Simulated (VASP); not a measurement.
# Cu (Fm-3m) in VASP: notebook

Cu is run at these levels: PBE; tasks: single point.

Everything below comes from runs of VASP 6.6.1. Logs are shortened: lines on timing, memory, paths and dates and some standing lists are left out, and cuts for length are marked.

### Step 1. The cell of the first run

It takes space group Fm-3m (No. 225, cubic). The conventional cell has a = 3.892 Å, b = 3.892 Å, c = 3.892 Å, α = 90.00°, β = 90.00°, γ = 90.00°. Within 3.6 Å of Cu (site symmetry m-3m) lie 12 Cu at 2.75 Å.

### Step 2. Single point, PBE

Contents of INCAR:

```
SYSTEM = Cu
  PREC = Accurate
  ENCUT = 520
  EDIFF = 1E-6
  ISMEAR = 0
  SIGMA = 0.1
  LREAL = .False.
  LASPH = .True.
  NELM = 100
  ALGO = Normal
  ISIF = 2
  LWAVE = .False.
  LCHARG = .True.
  GGA = PE
  LELF = .True.
  LVHAR = .True.
  NBANDS = 12
```

Contents of KPOINTS:

```
Automatic mesh
0
Gamma
  8 8 8
  0 0 0
```

Contents of POSCAR:

```
Cu
1.0
    0.0000000000      1.9458833329      1.9458833329
    1.9458833329      0.0000000000      1.9458833329
    1.9458833329      1.9458833329      0.0000000000
Cu
1
Direct
    0.0000000000      0.0000000000      0.0000000000
```

Potentials or basis: VASP PAW PBE potentials, release 64 (Cu).

Started as:

```bash
$ cat potpaw_PBE.64/Cu/POTCAR > POTCAR
$ mpirun -np 1 vasp_std > vasp.out
```

OUTCAR:

```text
SYSTEM = Cu
   PREC = Accurate
   ENCUT = 520
   EDIFF = 1E-6
   ISMEAR = 0
   LREAL = .False.
   LASPH = .True.
   NELM = 100
   ISIF = 2
   GGA = PE

 ion  position               nearest neighbor table
   1  0.000  0.000  0.000-

  LATTYP: Found a face centered cubic cell.
 ALAT       =     3.8917666658

  Lattice vectors:

 A1 = (   0.0000000000,   1.9458833329,   1.9458833329)
 A2 = (   1.9458833329,   0.0000000000,   1.9458833329)
 A3 = (   1.9458833329,   1.9458833329,   0.0000000000)

Analysis of symmetry for initial positions (statically):
=====================================================================
 Subroutine PRICEL returns:
 Original cell was already a primitive cell.

 Routine SETGRP: Setting up the symmetry group for a
 face centered cubic supercell.

 Subroutine GETGRP returns: Found 48 space group operations
 (whereof 48 operations were pure point group operations)
 out of a pool of 48 trial point group operations.

The static configuration has the point symmetry O_h .

Analysis of symmetry for dynamics (positions and initial velocities):
=====================================================================
 Subroutine PRICEL returns:
 Original cell was already a primitive cell.

 Routine SETGRP: Setting up the symmetry group for a
 face centered cubic supercell.

 Subroutine GETGRP returns: Found 48 space group operations
 (whereof 48 operations were pure point group operations)
 out of a pool of 48 trial point group operations.

The dynamic configuration has the point symmetry O_h .

 Subroutine INISYM returns: Found 48 space group operations
 (whereof 48 operations are pure point group operations),
 and found     1 'primitive' translations

----------------------------------------------------------------------------------------

                                     Primitive cell

  volume of cell :      14.7360

  direct lattice vectors                    reciprocal lattice vectors
     0.000000000  1.945883333  1.945883333    -0.256952712  0.256952712  0.256952712
     1.945883333  0.000000000  1.945883333     0.256952712 -0.256952712  0.256952712
     1.945883333  1.945883333  0.000000000     0.256952712  0.256952712 -0.256952712

  length of vectors
     2.751894600  2.751894600  2.751894600     0.445055153  0.445055153  0.445055153

  position of ions in fractional coordinates (direct lattice)
     0.000000000  0.000000000  0.000000000

  ion indices of the primitive-cell ions
   primitive index   ion index
                 1           1

----------------------------------------------------------------------------------------

[... 81 lines left out ...]
   NUPDOWN=      -1.0000    fix difference up-down
   EMIN   =  10.00;   EMAX   =-10.00  energy-range for DOS
   EFERMI =   0.00;   METHOD = LEGACY
   ISMEAR =     0;   SIGMA  =   0.10  broadening in eV -4-tet -1-fermi 0-gaus
   EFERMI_NEDOS =   21; number of points for ismear=-14 and -15
   IALGO  =     38    algorithm
   IMIX   =      4    mixing-type and parameters
     AMIX     =   0.40;   BMIX     =  1.00
     AMIX_MAG =   1.60;   BMIX_MAG =  1.00
  volume/ion in A,a.u.               =      14.74        99.44
  Fermi-wavevector in a.u.,A,eV,Ry     =   1.485065  2.806367 30.006553  2.205419
  Thomas-Fermi vector in A             =   2.598524
   LORBIT       =      0    0 simple, 1 ext, 2 COOP (PROOUT), +10 PAW based schemes
   GGA     = PE    functional components
   LHFCALC =     F    Hartree Fock is set to
   AEXX    =    0.0000 exact exchange contribution
   IVDW    =     0    specifies the selected vdW correction
   LEPSILON=     F    determine dielectric tensor
   LRPA    =     F    only Hartree local field effects (RPA)
 non-spin polarized calculation
 Gauss-broadening in eV      SIGMA  =   0.10
  energy-cutoff  :      520.00
  volume of cell :       14.74
 maximum number of plane-waves:       415
   NGX = 11   NGY = 11   NGZ = 11

 number of electron      10.9999992 magnetization

 Free energy of the ion-electron system (eV)
  ---------------------------------------------------
  ext. energy  EPLUGINS =         0.00000000
  ---------------------------------------------------
  free energy    TOTEN  =        -3.53220561 eV

  energy without entropy =       -3.52916299  energy(sigma->0) =       -3.53068430

 E-fermi :   5.0025     XC(G=0): -11.4923

 val. band max:        4.9278466254   @ k =   0.5000   0.2500   0.1250
 cond. band min:       5.2917597344   @ k =   0.5000   0.3750   0.1250
 fundamental gap:      0.3639131089
 Fermi energy:         5.0024795489

 k-point     1 :       0.0000    0.0000    0.0000
  band No.  band energies     occupation
      1      -2.6539      2.00000
      2       2.7099      2.00000
      3       2.7099      2.00000
      4       2.7099      2.00000
      5       3.2914      2.00000
      6       3.2914      2.00000
      7      25.9469      0.00000
      8      26.9710      0.00000
      9      26.9710      0.00000
     10      26.9710      0.00000
     11      29.4644      0.00000
     12      29.4644      0.00000
[... 331 lines left out ...]
 k-point    24 :      -0.3750    0.2500    0.1250
  band No.  band energies     occupation
      1       1.7719      2.00000
      2       2.3276      2.00000
      3       2.7045      2.00000
      4       3.0339      2.00000
      5       3.6583      2.00000
      6       7.1179      0.00000
      7       8.4439      0.00000
      8      17.4615      0.00000
      9      17.6542      0.00000
     10      25.8700      0.00000
     11      29.0440      0.00000
     12      36.0081      0.00000

 [... further k-points ...]

------------------------ aborting loop because EDIFF is reached ----------------------------------------

  FORCE on cell =-STRESS in cart. coord.  units (eV):
  Direction    XX          YY          ZZ          XY          YZ          ZX
  --------------------------------------------------------------------------------------
  -------------------------------------------------------------------------------------
  Total       -1.4965690     -1.4965690     -1.4965690      0.0000000      0.0000000      0.0000000
  in kB     -162.7147580   -162.7147580   -162.7147580      0.0000000      0.0000000      0.0000000
  external PRESSURE =    -162.7147580 kB  Pullay stress =       0.0000000 kB

 VOLUME and BASIS-vectors are now :
 -----------------------------------------------------------------------------
  energy-cutoff  :      520.00
  volume of cell :       14.74
      direct lattice vectors                 reciprocal lattice vectors
     0.000000000  1.945883333  1.945883333    -0.256952712  0.256952712  0.256952712
     1.945883333  0.000000000  1.945883333     0.256952712 -0.256952712  0.256952712
     1.945883333  1.945883333  0.000000000     0.256952712  0.256952712 -0.256952712

 POSITION                                       TOTAL-FORCE (eV/Angst)
 -----------------------------------------------------------------------------------
      0.00000      0.00000      0.00000         0.000000      0.000000     -0.000000
 -----------------------------------------------------------------------------------
    total drift:                                0.000000      0.000000      0.000000

  FREE ENERGIE OF THE ION-ELECTRON SYSTEM (eV)
  ---------------------------------------------------
  free  energy   TOTEN  =        -3.5322056119 eV

  energy  without entropy=       -3.5291629864  energy(sigma->0) =       -3.53068430
```

Wall time 3.2 s (1 thread of Intel Xeon 6975P-C (Granite Rapids), shared host); peak memory 0.12 GiB.

Results:

```yaml
Free_energy: -3.5322 eV
Pressure: -16.3 GPa
```

### Step 3. Single point, PBE

This run uses another cell than the first one, of 11.95 Å³/atom, 0.811 times its volume.

Contents of INCAR:

```
SYSTEM = Cu
ALGO = Normal
EDIFF = 1E-7
ENCUT = 520
GGA = PE
ISIF = 2
ISMEAR = 0
LASPH = .True.
LCHARG = .False.
LREAL = .False.
LWAVE = .False.
NBANDS = 12
NELM = 100
PREC = Accurate
SIGMA = 0.1
```

Contents of KPOINTS:

```
k-points
0
Gamma
  20 20 20
  0 0 0
```

Contents of POSCAR:

```
Cu
1.0
    0.0000000000      1.8148391839      1.8148391839
    1.8148391839      0.0000000000      1.8148391839
    1.8148391839      1.8148391839      0.0000000000
Cu
1
Direct
    0.0000000000      0.0000000000      0.0000000000
```

Potentials or basis: VASP PAW PBE potentials, release 64 (Cu).

Started as:

```bash
$ cat potpaw_PBE.64/Cu/POTCAR > POTCAR
$ mpirun -np 1 vasp_std > vasp.out
```

OUTCAR:

```text
SYSTEM = Cu
   EDIFF = 1E-7
   ENCUT = 520
   GGA = PE
   ISIF = 2
   ISMEAR = 0
   LASPH = .True.
   LREAL = .False.
   NELM = 100
   PREC = Accurate

 ion  position               nearest neighbor table
   1  0.000  0.000  0.000-

  LATTYP: Found a face centered cubic cell.
 ALAT       =     3.6296783678

  Lattice vectors:

 A1 = (   0.0000000000,   1.8148391839,   1.8148391839)
 A2 = (   1.8148391839,   0.0000000000,   1.8148391839)
 A3 = (   1.8148391839,   1.8148391839,   0.0000000000)

Analysis of symmetry for initial positions (statically):
=====================================================================
 Subroutine PRICEL returns:
 Original cell was already a primitive cell.

 Routine SETGRP: Setting up the symmetry group for a
 face centered cubic supercell.

 Subroutine GETGRP returns: Found 48 space group operations
 (whereof 48 operations were pure point group operations)
 out of a pool of 48 trial point group operations.

The static configuration has the point symmetry O_h .

Analysis of symmetry for dynamics (positions and initial velocities):
=====================================================================
 Subroutine PRICEL returns:
 Original cell was already a primitive cell.

 Routine SETGRP: Setting up the symmetry group for a
 face centered cubic supercell.

 Subroutine GETGRP returns: Found 48 space group operations
 (whereof 48 operations were pure point group operations)
 out of a pool of 48 trial point group operations.

The dynamic configuration has the point symmetry O_h .

 Subroutine INISYM returns: Found 48 space group operations
 (whereof 48 operations are pure point group operations),
 and found     1 'primitive' translations

----------------------------------------------------------------------------------------

                                     Primitive cell

[... 112 lines left out ...]
   LORBIT       =      0    0 simple, 1 ext, 2 COOP (PROOUT), +10 PAW based schemes
   GGA     = PE    functional components
   LHFCALC =     F    Hartree Fock is set to
   AEXX    =    0.0000 exact exchange contribution
   IVDW    =     0    specifies the selected vdW correction
   LEPSILON=     F    determine dielectric tensor
   LRPA    =     F    only Hartree local field effects (RPA)
 non-spin polarized calculation
 Gauss-broadening in eV      SIGMA  =   0.10
  energy-cutoff  :      520.00
  volume of cell :       11.95
 maximum number of plane-waves:       332
   NGX =  9   NGY =  9   NGZ =  9

 number of electron      10.9999997 magnetization

 Free energy of the ion-electron system (eV)
  ---------------------------------------------------
  ext. energy  EPLUGINS =         0.00000000
  ---------------------------------------------------
  free energy    TOTEN  =        -3.72939782 eV

  energy without entropy =       -3.72806442  energy(sigma->0) =       -3.72873112

 E-fermi :   7.4093     XC(G=0): -12.6552

 val. band max:        7.3905546138   @ k =   0.5000   0.2500   0.1000
 cond. band min:       7.4563155601   @ k =   0.5000   0.3500   0.1500
 fundamental gap:      0.0657609463
 Fermi energy:         7.4093481893

 k-point     1 :       0.0000    0.0000    0.0000
  band No.  band energies     occupation
      1      -1.8232      2.00000
      2       4.4474      2.00000
      3       4.4474      2.00000
      4       4.4474      2.00000
      5       5.2541      2.00000
      6       5.2541      2.00000
      7      29.9325      0.00000
      8      32.4826      0.00000
      9      32.4826      0.00000
     10      32.4826      0.00000
     11      34.9656      0.00000
     12      34.9656      0.00000
[... 331 lines left out ...]
 k-point    24 :      -0.3500    0.0500    0.0000
  band No.  band energies     occupation
      1       1.9660      2.00000
      2       4.4735      2.00000
      3       4.5125      2.00000
      4       4.6485      2.00000
      5       5.5641      2.00000
      6       5.8427      2.00000
      7      14.6456      0.00000
      8      27.0895      0.00000
      9      29.4865      0.00000
     10      30.3966      0.00000
     11      32.7278      0.00000
     12      34.4490      0.00000

 [... further k-points ...]

------------------------ aborting loop because EDIFF is reached ----------------------------------------

  FORCE on cell =-STRESS in cart. coord.  units (eV):
  Direction    XX          YY          ZZ          XY          YZ          ZX
  --------------------------------------------------------------------------------------
  -------------------------------------------------------------------------------------
  Total        0.0407398      0.0407398      0.0407398     -0.0000000     -0.0000000      0.0000000
  in kB        5.4599030      5.4599030      5.4599030     -0.0000000     -0.0000000      0.0000000
  external PRESSURE =       5.4599030 kB  Pullay stress =       0.0000000 kB

 VOLUME and BASIS-vectors are now :
 -----------------------------------------------------------------------------
  energy-cutoff  :      520.00
  volume of cell :       11.95
      direct lattice vectors                 reciprocal lattice vectors
     0.000000000  1.814839184  1.814839184    -0.275506505  0.275506505  0.275506505
     1.814839184  0.000000000  1.814839184     0.275506505 -0.275506505  0.275506505
     1.814839184  1.814839184  0.000000000     0.275506505  0.275506505 -0.275506505

 POSITION                                       TOTAL-FORCE (eV/Angst)
 -----------------------------------------------------------------------------------
      0.00000      0.00000      0.00000         0.000000      0.000000      0.000000
 -----------------------------------------------------------------------------------
    total drift:                                0.000000      0.000000      0.000000

  FREE ENERGIE OF THE ION-ELECTRON SYSTEM (eV)
  ---------------------------------------------------
  free  energy   TOTEN  =        -3.7293978168 eV

  energy  without entropy=       -3.7280644239  energy(sigma->0) =       -3.72873112
```

stdout:

```text
POSCAR found type information on POSCAR Cu
 POSCAR found :  1 types and       1 ions
 scaLAPACK will be used
 LDA part: xc-table for (Slater+PW92), standard interpolation
 POSCAR, INCAR and KPOINTS ok, starting setup
 FFT: planning ... GRIDC
 FFT: planning ... GRID_SOFT
 FFT: planning ... GRID
 WAVECAR not read
 entering main loop
```

Wall time 18 s (1 thread of Intel Xeon 6975P-C (Granite Rapids), shared host); peak memory 0.15 GiB.

What came out:

- Free energy: -3.7294 eV
- Pressure: 0.5 GPa
